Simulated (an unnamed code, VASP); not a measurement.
**Two plane-wave programs on Ga**

```xyz
1
Lattice="0.0000 1.9921 1.9921 1.9921 0.0000 1.9921 1.9921 1.9921 0.0000" Properties=species:S:1:pos:R:3 pbc="T T T"
Ga    0.0000    0.0000    0.0000
```

Alike in both runs: task single point; functional LDA; k mesh 15 × 15 × 15; occupations fermi-dirac, width 0.1 eV; no spin polarisation.

```csv
,VASP,unnamed code
version,VASP 6.6.1,unnamed code
potentials or method,"VASP PAW LDA potentials, release 64 (Ga_d), cutoff 520 eV","plane waves (420 eV) with PAW, scalar-relativistic"
valence electrons in the cell,13,13
```

```csv
,VASP,unnamed code,unnamed code less VASP
pressure (GPa),6.2,6.2,+0.02
```

LDA's correlation is that of Perdew and Zunger in VASP and of Perdew and Wang (1992) in the unnamed code.

Time and hardware:

- unnamed code: 1.2 s of wall time on 2 threads of an Intel Xeon Platinum 8375C (Ice Lake).

Each time is that of a single run on a host shared with other jobs, which can slow it. A time includes anything else that the run computed. The unnamed code was a development build.
